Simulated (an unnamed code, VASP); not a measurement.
**MgO in VASP and in the unnamed code**

INCAR

```
ALGO = Normal
DIPOL = 0.5 0.5 0.500
EDIFF = 1E-6
ENCUT = 520
GGA_COMPAT = F
IDIPOL = 3
ISIF = 2
ISMEAR = 0
LASPH = T
LCHARG = F
LDIPOL = T
LREAL = F
LWAVE = F
NBANDS = 11
NELM = 120
NELMDL = -8
PREC = Accurate
SIGMA = 0.02
```

KPOINTS

```
k-points
0
Gamma
  9 9 1
```

POSCAR

```
MgO
1.0
    3.1660000000      0.0000000000      0.0000000000
   -1.5830000000      2.7418364284      0.0000000000
    0.0000000000      0.0000000000     28.0000000000
Mg O
1 1
Direct
    0.3333333333      0.6666666667      0.5000000000
    0.6666666667      0.3333333333      0.5000000000
```

Input for the unnamed code:

```yaml
crystal:
  lattice:
    - [3.166, 0.0, 0.0]
    - [-1.583, 2.7418364284, 0.0]
    - [0.0, 0.0, 28.0]
  atoms:
    - { symbol: Mg, position: [0.3333333333, 0.6666666667, 0.5] }
    - { symbol: O, position: [0.6666666667, 0.3333333333, 0.5] }
  periodic: [true, true, false]
basis:
  ecutwfc: 420
kpoints:
  mp_grid: { grid: [9, 9, 1] }
hamiltonian:
  xc: lda
scf:
  occupations: { method: gaussian, width: 0.02 }
output:
  forces: true
  stress: true
  eigenvalues: true
```

Alike in both runs: task single point; functional LDA; k mesh 9 × 9 × 1; occupations gaussian, width 0.02 eV; no spin polarisation.

|  | VASP | unnamed code |
| --- | --- | --- |
| version | VASP 6.6.1 | unnamed code |
| potentials or method | VASP PAW LDA potentials, release 64 (Mg, O), cutoff 520 eV | scalar-relativistic, plane waves, PAW |
| valence electrons in the cell | 8 | 16 |

|  | VASP | unnamed code | unnamed code less VASP |
| --- | --- | --- | --- |
| gap on the k mesh at the Fermi level (eV) | 3.70 | 3.71 | +0.003 |
| least direct gap on the mesh (eV) | 3.94 | 3.94 | -0.003 |

LDA's correlation is that of Perdew and Zunger in VASP and of Perdew and Wang (1992) in the unnamed code. VASP's potentials hold 8 valence electrons a cell and the unnamed code's 16, so a difference there can come from the potentials and not from the codes.

Time and hardware:

- unnamed code: 0.59 s of wall time on 4 threads of an Intel Xeon 6975P-C (Granite Rapids), started by `dft run input.yaml --threads 4 --pin off --max-ram 12288MiB --backend cpu --events-out ev --progress --plain --runs-dir out`.

Each time is that of a single run on a shared host, so it is rough. A run may also have computed things that aren't shown. The unnamed code was a development build. These times show the scale of the cost.
